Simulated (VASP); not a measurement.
Write the native input for VASP 6.6.1 that does the following.

| Property | Result |
| --- | --- |
| Task | single point |
| Functional | PBE |
| Potentials or basis | VASP PAW PBE potentials, release 64 (Li_sv, F) |
| Cutoff | 520 eV |
| k mesh | 10 × 10 × 4 |
| Occupations | gaussian, width 0.02 eV |
| Spin | no spin polarisation |
| Dipole correction | no |
| Further INCAR settings | ALGO = Normal; EDIFF = 1e-06; NBANDS = 24 |

The structure of LiF lies in POSCAR:

```
LiF
1.0
    1.4804719826     -2.5679745350      0.0000000000
    1.4804719826      2.5679745350      0.0000000000
    0.0000000000      0.0000000000      7.3630485067
Li F
3 3
Direct
    0.0000000000      0.5000000000      0.3333712407
    0.5000000000      0.0000000000      0.6666287593
    0.5000000000      0.5000000000      0.0000000000
    0.5000000000      0.0000000000      0.1666529372
    0.0000000000      0.5000000000      0.8333470628
    0.0000000000      0.0000000000      0.5000000000
```

The cell was generated, and may not be a known phase.

One way to write it, as run:

INCAR

```
  PREC = Accurate
  ENCUT = 520
  EDIFF = 1E-6
  ISMEAR = 0
  SIGMA = 0.02
  LREAL = F
  LASPH = T
  NELM = 80
  ALGO = Normal
  ISIF = 2
  LWAVE = F
  LCHARG = T
  GGA = PE
  LELF = T
  LVHAR = T
  NBANDS = 24
```

KPOINTS

```
regular mesh
0
Gamma
  10 10 4
```

Potentials or basis: VASP PAW PBE potentials, release 64 (Li_sv, F).

Run with:

```sh
$ cat potpaw_PBE.64/Li_sv/POTCAR potpaw_PBE.64/F/POTCAR > POTCAR
$ mpirun -np 1 vasp_std > vasp.out
```

Results of the run:

```
Band gap on the k mesh : 7.76 eV (least direct gap 7.79 eV)
```

Run time: 92 s on 1 thread of Intel(R) Xeon(R) Platinum 8259CL CPU @ 2.50GHz (Skylake/Cascade Lake) (shared host), peak memory 0.22 GiB.
